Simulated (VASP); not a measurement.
# TiCo in VASP: a series of runs

The runs below take TiCo through single point, with PBE.

Program: VASP 6.6.1. These are calculated values, not measurements. Logs are shortened: lines on timing, memory, paths and dates and some standing lists are left out, and cuts for length are marked.

## Step 1: The cell of the first run

The cell holds a disordered packing, 16 atoms: a = 6.212 Å, b = 6.332 Å, c = 6.284 Å, α = 92.24°, β = 88.95°, γ = 90.44°.

## Step 2: Single point, PBE

Input file INCAR:

```
ALGO     = Normal         # electronic algorithm
EDIFF    = 1E-6           # SCF threshold, eV
ENCUT    = 510            # plane-wave cutoff, eV
GGA      = PE             # functional
GGA_COMPAT= False        
ISIF     = 2              # what is computed and relaxed
ISMEAR   = -1             # smearing method
ISYM     = 0            
LASPH    = True           # aspherical terms in the spheres
LCHARG   = False          # write CHGCAR
LREAL    = Auto         
LWAVE    = False          # write WAVECAR
NBANDS   = 130            # bands
NELM     = 120            # most SCF steps
PREC     = Accurate       # precision mode
SIGMA    = 0.2396         # smearing width, eV
```

Input file KPOINTS:

```
Automatic mesh
0
Gamma
  1 1 1
  0.25 0.25 0.25
```

Input file POSCAR:

```
TiCo
1.0
    6.2119360000     -0.0237870000      0.0571590000
   -0.0237870000      6.3309150000     -0.1234120000
    0.0571590000     -0.1234120000      6.2827850000
Ti Co
8 8
Direct
    0.0225479776      0.3085122457      0.8801936233
    0.2023862297      0.5719308824      0.2562363569
    0.0263335217     -0.0348885982      0.1315095345
    0.2598692217      0.2088089417      0.4800112791
    0.5611851783      0.5390560689      0.8982857449
    0.5760087215      0.9405210220      0.1230927841
    0.7542498483      0.8175725691      0.6589480778
    0.7009361757      0.2208116602      0.5483962921
    0.3045430395      0.8314001747      0.4456104073
    0.8235213810      0.6419346694      0.0945185587
    0.9379701851      0.6824282155      0.4816592312
    0.4576861324      0.2788800838      0.1094798353
    0.2762866344      0.0291471723      0.8012287295
    0.9238913912      0.3155191521      0.3321097478
    0.1929294824      0.6573199841      0.8815247566
    0.5652882601      0.5389574088      0.3555815614
```

Potentials or basis: VASP PAW PBE potentials, release 64 (Ti_sv, Co_sv).

Run with:

```sh
> cat potpaw_PBE.64/Ti_sv/POTCAR potpaw_PBE.64/Co_sv/POTCAR > POTCAR
> mpirun -np 1 vasp_std > vasp.out
```

OUTCAR:

```text
EDIFF = 1E-6
   ENCUT = 510
   GGA = PE
   ISIF = 2
   ISMEAR = -1
   ISYM = 0
   LASPH = True
   LREAL = Auto
   NELM = 120
   PREC = Accurate

 ion  position               nearest neighbor table
   1  0.023  0.309  0.880-  13 2.41  15 2.44   3 2.74
   2  0.202  0.572  0.256-   9 2.09  11 2.25  16 2.36  14 2.42  15 2.44  12 2.58  10 2.63   4 2.77
                             3 2.87
   3  0.026  0.965  0.132-  10 2.40  14 2.59  13 2.61  15 2.66   1 2.74   6 2.80   2 2.87
   4  0.260  0.209  0.480-  13 2.36   9 2.41  14 2.41  12 2.66   2 2.77   8 2.78
   5  0.561  0.539  0.898-  10 2.14  12 2.24  15 2.42   7 2.63   6 2.86
   6  0.576  0.941  0.123-  12 2.28  10 2.45   9 2.72   3 2.80   5 2.86
   7  0.754  0.818  0.659-  11 1.78   5 2.63   8 2.70
   8  0.701  0.221  0.548-  14 2.03  16 2.55   7 2.70   4 2.78
   9  0.305  0.831  0.446-   2 2.09   4 2.41  11 2.47  16 2.51  13 2.52   6 2.72
  10  0.824  0.642  0.095-   5 2.14  16 2.38   3 2.40   6 2.45   2 2.63
  11  0.938  0.682  0.482-   7 1.78   2 2.25   9 2.47  14 2.47
  12  0.458  0.279  0.109-   5 2.24   6 2.28  16 2.32   2 2.58   4 2.66
  13  0.276  0.029  0.801-   4 2.36   1 2.41  15 2.48   9 2.52   3 2.61
  14  0.924  0.316  0.332-   8 2.03   4 2.41   2 2.42  11 2.47   3 2.59
  15  0.193  0.657  0.882-   5 2.42   2 2.44   1 2.44  13 2.48   3 2.66
  16  0.565  0.539  0.356-  12 2.32   2 2.36  10 2.38   9 2.51   8 2.55

IMPORTANT INFORMATION: All symmetrisations will be switched off!
NOSYMM: (Re-)initialisation of all symmetry stuff for point group C_1.

----------------------------------------------------------------------------------------

                                     Primitive cell

  volume of cell :     246.9661

  direct lattice vectors                    reciprocal lattice vectors
     6.211936000 -0.023787000  0.057159000     0.160995990  0.000576575 -0.001453370
    -0.023787000  6.330915000 -0.123412000     0.000576575  0.158017621  0.003098676
     0.057159000 -0.123412000  6.282785000    -0.001453370  0.003098676  0.159239173

  length of vectors
     6.212244509  6.332162433  6.284256919     0.161003583  0.158049052  0.159275950

  position of ions in fractional coordinates (direct lattice)
     0.022547978  0.308512246  0.880193623
     0.202386230  0.571930882  0.256236357
     0.026333522  0.965111402  0.131509534
     0.259869222  0.208808942  0.480011279
     0.561185178  0.539056069  0.898285745
     0.576008722  0.940521022  0.123092784
[... 8 lines left out ...]
     0.192929482  0.657319984  0.881524757
     0.565288260  0.538957409  0.355581561

  ion indices of the primitive-cell ions
   primitive index   ion index
                 1           1
                 2           2
                 3           3
                 4           4
                 5           5
                 6           6
[... 8 lines left out ...]
                15          15
                16          16

----------------------------------------------------------------------------------------

 KPOINTS: Automatic mesh

Automatic generation of k-mesh.
 Grid dimensions read from file:
 generate k-points for:    1    1    1

 Generating k-lattice:

  Cartesian coordinates                     Fractional coordinates (reciprocal lattice)
     0.160995990  0.000576575 -0.001453370     1.000000000 -0.000000000  0.000000000
     0.000576575  0.158017621  0.003098676     0.000000000  1.000000000  0.000000000
    -0.001453370  0.003098676  0.159239173     0.000000000  0.000000000  1.000000000

  Length of vectors
     0.161003583  0.158049052  0.159275950

  Shift w.r.t. Gamma in fractional coordinates (k-lattice)
     0.250000000  0.250000000  0.250000000

 Subroutine IBZKPT returns following result:
 ===========================================

 Found      1 irreducible k-points:

 Following reciprocal coordinates:
            Coordinates               Weight
  0.250000  0.250000  0.250000      2.000000
   k-points           NKPTS =      1   k-points in BZ     NKDIM =      1   number of bands    NBANDS=    130
   number of dos      NEDOS =    301   number of ions     NIONS =     16
   total plane-waves  NPLWV = 110592
   dimension x,y,z NGX =    48 NGY =   48 NGZ =   48
   dimension x,y,z NGXF=    96 NGYF=   96 NGZF=   96
   ions per type =               8   8
   NGX,Y,Z   is equivalent  to a cutoff of  12.85, 12.60, 12.70 a.u.
   NGXF,Y,Z  is equivalent  to a cutoff of  25.69, 25.20, 25.40 a.u.
 SYSTEM =  unknown system
   PREC   = accura    normal or accurate (medium, high low for compatibility)
   ISTART =      0    job   : 0-new  1-cont  2-samecut
   ICHARG =      2    charge: 1-file 2-atom 10-const
   ISPIN  =      1    spin polarized calculation?
   LNONCOLLINEAR =      F non collinear calculations
   LSORBIT =      F    spin-orbit coupling
   LASPH  =      T    aspherical Exc in radial PAW
   ENCUT  =  510.0 eV  37.48 Ry    6.12 a.u.  11.44 11.66 11.57*2*pi/ulx,y,z
   NELM   =    120;   NELMIN=  2; NELMDL= -5     # of ELM steps
   EDIFF  = 0.1E-05   stopping-criterion for ELM
   LREAL  =      T    real-space projection
   EDIFFG = 0.1E-04   stopping-criterion for IOM
   NSW    =      0    number of steps for IOM
   IBRION =     -1    ionic relax: 0-MD 1-quasi-New 2-CG
   NFREE  =      0    steps in history (QN), initial steepest desc. (CG)
   ISIF   =      2    stress and relaxation
   ISYM   =      0    0-nonsym 1-usesym 2-fastsym
   POTIM  = 0.5000    time-step for ionic-motion
   TEBEG  =    0.0;   TEEND  =   0.0 temperature during run
   PSTRESS=    0.0 pullay stress
   NELECT =     232.0000    total number of electrons
   NUPDOWN=      -1.0000    fix difference up-down
   EMIN   =  10.00;   EMAX   =-10.00  energy-range for DOS
   EFERMI =   0.00;   METHOD = LEGACY
   ISMEAR =    -1;   SIGMA  =   0.24  broadening in eV -4-tet -1-fermi 0-gaus
   EFERMI_NEDOS =   21; number of points for ismear=-14 and -15
   IALGO  =     38    algorithm
   IMIX   =      4    mixing-type and parameters
     AMIX     =   0.40;   BMIX     =  1.00
     AMIX_MAG =   1.60;   BMIX_MAG =  1.00
  volume/ion in A,a.u.               =      15.44       104.16
  Fermi-wavevector in a.u.,A,eV,Ry     =   1.603338  3.029869 34.976394  2.570692
  Thomas-Fermi vector in A             =   2.700017
   LORBIT       =      0    0 simple, 1 ext, 2 COOP (PROOUT), +10 PAW based schemes
   GGA     = PE    functional components
   LHFCALC =     F    Hartree Fock is set to
   AEXX    =    0.0000 exact exchange contribution
   IVDW    =     0    specifies the selected vdW correction
   LEPSILON=     F    determine dielectric tensor
   LRPA    =     F    only Hartree local field effects (RPA)
 non-spin polarized calculation
  energy-cutoff  :      510.00
  volume of cell :      246.97
 maximum number of plane-waves:      6468
 NGX is ok and might be reduce to    48
   NGX = 23   NGY = 23   NGZ = 23

 number of electron     232.0000016 magnetization

 Free energy of the ion-electron system (eV)
  ---------------------------------------------------
  ext. energy  EPLUGINS =         0.00000000
  ---------------------------------------------------
  free energy    TOTEN  =      -116.08725571 eV

  energy without entropy =     -112.12323940  energy(sigma->0) =     -114.10524755

 E-fermi :   8.5071     XC(G=0): -11.7995

 val. band max:        8.3854948359   @ k =   0.2500   0.2500   0.2500
 cond. band min:       8.5436828139   @ k =   0.2500   0.2500   0.2500
 fundamental gap:      0.1581879780
 Fermi energy:         8.5070920205

 k-point     1 :       0.2500    0.2500    0.2500
  band No.  band energies     occupation
      1     -86.8050      2.00000
      2     -86.4426      2.00000
      3     -86.4245      2.00000
      4     -86.2369      2.00000
      5     -86.2100      2.00000
      6     -86.1796      2.00000
[... 120 lines left out ...]
    127       9.5408      0.02639
    128       9.6382      0.01766
 [bands above 128 left out]

------------------------ aborting loop because EDIFF is reached ----------------------------------------

  FORCE on cell =-STRESS in cart. coord.  units (eV):
  Direction    XX          YY          ZZ          XY          YZ          ZX
  --------------------------------------------------------------------------------------
  -------------------------------------------------------------------------------------
  Total       -1.7374626      2.8964793     -6.2169480     -1.9419257      4.2870871     -7.0832157
  in kB      -11.2716826     18.7907326    -40.3320711    -12.5981244     27.8122159    -45.9519300
  external PRESSURE =     -10.9376737 kB  Pullay stress =       0.0000000 kB

 VOLUME and BASIS-vectors are now :
 -----------------------------------------------------------------------------
  energy-cutoff  :      510.00
  volume of cell :      246.97
      direct lattice vectors                 reciprocal lattice vectors
     6.211936000 -0.023787000  0.057159000     0.160995990  0.000576575 -0.001453370
    -0.023787000  6.330915000 -0.123412000     0.000576575  0.158017621  0.003098676
     0.057159000 -0.123412000  6.282785000    -0.001453370  0.003098676  0.159239173

 POSITION                                       TOTAL-FORCE (eV/Angst)
 -----------------------------------------------------------------------------------
      0.18304      1.84400      5.49328        -0.040926      0.726025      0.437210
      1.25825      3.58441      1.55086         1.203475     -0.943264     -2.397876
      0.14814      6.09318      0.70865         1.484546     -0.454992      0.581242
      1.63676      1.25653      3.00489        -0.024571     -0.343407     -0.101695
      3.52457      3.28851      5.60929        -1.799488     -1.095391     -1.126525
      3.56279      5.92547      0.69022        -1.334044     -0.142795      0.725357
[... 8 lines left out ...]
      1.23322      4.04806      5.46834        -0.360158      0.898641     -0.922379
      3.51904      3.35476      2.19984         0.643124      0.260481      1.079849
 -----------------------------------------------------------------------------------
    total drift:                               -0.009083      0.019414      0.014464

  FREE ENERGIE OF THE ION-ELECTRON SYSTEM (eV)
  ---------------------------------------------------
  free  energy   TOTEN  =      -116.0872557053 eV

  energy  without entropy=     -112.1232394015  energy(sigma->0) =     -114.10524755
```

Run time: 3.3 min. Hardware: 1 thread of Intel Xeon Platinum 8488C (Sapphire Rapids), shared host; peak memory 0.34 GiB.

Results:

| Property | Result |
| --- | --- |
| Free energy | -116.0873 eV |
| Pressure | -1.1 GPa |
| Largest force | 4.594 eV/Å |

Forces on the atoms (eV/Å):
```
Ti  -0.041  0.726  0.437
Ti   1.203 -0.943 -2.398
Ti   1.485 -0.455  0.581
Ti  -0.025 -0.343 -0.102
Ti  -1.799 -1.095 -1.127
Ti  -1.334 -0.143  0.725
Ti  -2.577  2.214  3.093
Ti  -1.337  0.222  0.628
Co   1.019  1.477  1.692
Co   1.397 -0.205  0.309
Co   1.985 -1.754 -1.809
Co  -0.892 -1.244 -0.462
Co   0.444 -0.001  0.370
Co   0.188  0.385 -2.095
Co  -0.360  0.899 -0.922
Co   0.643  0.260  1.080
```

Stress tensor (GPa, compression positive):
```
-1.13 -1.26 -4.60
-1.26  1.88  2.78
-4.60  2.78 -4.03
```

Caveat: the k points lie up to 1.01 Å⁻¹ apart, too coarse for converged energies, forces and pressures; atoms lie so close that the PAW spheres overlap strongly, which falsifies energies and pressures; the atoms stand as in a frame of molecular dynamics; the run has no spin polarisation. Spin polarisation is off, so any magnetic state and its effect on volume and gap are missing.

## Step 3: Single point, PBE

Input file INCAR:

```
SYSTEM = TiCo
ALGO = Normal
EDIFF = 1E-6
ENCUT = 510
GGA = PE
GGA_COMPAT = .FALSE.
ISIF = 2
ISMEAR = -1
ISYM = 0
LASPH = .TRUE.
LCHARG = .FALSE.
LREAL = Auto
LWAVE = .FALSE.
NBANDS = 130
NELM = 120
PREC = Accurate
SIGMA = 0.2396
```

KPOINTS is that of step 2.

Input file POSCAR:

```
TiCo
1.0
    6.2119360000     -0.0237870000      0.0571590000
   -0.0237870000      6.3309150000     -0.1234120000
    0.0571590000     -0.1234120000      6.2827850000
Ti Co
8 8
Direct
   -0.0505037382      0.3370517885      0.8521744702
    0.2526360525      0.5357283626      0.2960755277
    0.1675155940     -0.0570926387      0.1873858583
    0.1462465169      0.2193995772      0.4964372067
    0.4664244839      0.4241760217      0.8230520468
    0.6650572808      0.8615653613      0.2759808740
    0.6540123271      0.7918300024      0.8841396982
    0.7745908021      0.0602420277      0.5693851936
    0.3693400438      0.8414408968      0.5450872179
    0.8388030180      0.6299406969      0.0775159582
    0.9509165126      0.6656817188      0.4227864992
    0.5661233862      0.1859749928      0.2636250483
    0.3605304683      0.1055283467      0.8569430441
    0.8686778881      0.2442142826      0.2115971203
    0.1652764395      0.7168050652      0.9362826057
    0.6881738358      0.4444357924      0.5120623070
```

Potentials or basis: VASP PAW PBE potentials, release 64 (Ti_sv, Co_sv).

Run with:

```sh
> cat potpaw_PBE.64/Ti_sv/POTCAR potpaw_PBE.64/Co_sv/POTCAR > POTCAR
> mpirun -np 1 vasp_std > vasp.out
```

Run time: 4.9 min. Hardware: 1 thread of AMD EPYC 9R45 (Zen 5), shared host; peak memory 0.31 GiB.

It converged, with:

* Free energy: -114.1782 eV
* Pressure: 0.4 GPa
* Largest force: 5.827 eV/Å

Forces in eV/Å, atoms in the order of the input:
```
Ti   0.161  0.108  0.590
Ti   1.960  0.125 -1.303
Ti  -0.346  1.034  0.109
Ti   1.486 -0.174  0.458
Ti  -0.318  0.019  0.116
Ti  -1.519 -0.869  1.295
Ti  -1.294  1.581 -3.213
Ti  -0.431  0.201  1.462
Co  -0.299 -0.030  0.413
Co   1.307 -3.366  0.464
Co   0.853  0.417  2.293
Co  -5.789  0.540 -0.393
Co  -0.426 -0.647  0.224
Co   4.106  1.316 -0.777
Co   1.207 -0.459 -2.133
Co  -0.658  0.205  0.395
```

Stress tensor (GPa, compression positive):
```
-2.78  2.87 -3.13
 2.87  1.68  2.06
-3.13  2.06  2.17
```

Levels at points of the mesh, in eV from the Fermi level:
```
           k point  band 113  band 114  band 115  band 116  band 117  band 118  band 119  band 120
(0.25, 0.25, 0.25)     -0.27     -0.25     -0.17     -0.07      0.05      0.15      0.21      0.33
```

Caveat: the k points lie up to 1.01 Å⁻¹ apart, too coarse for converged energies, forces and pressures; atoms lie so close that the PAW spheres overlap strongly, which falsifies energies and pressures; the atoms stand as in a frame of molecular dynamics; the run has no spin polarisation.
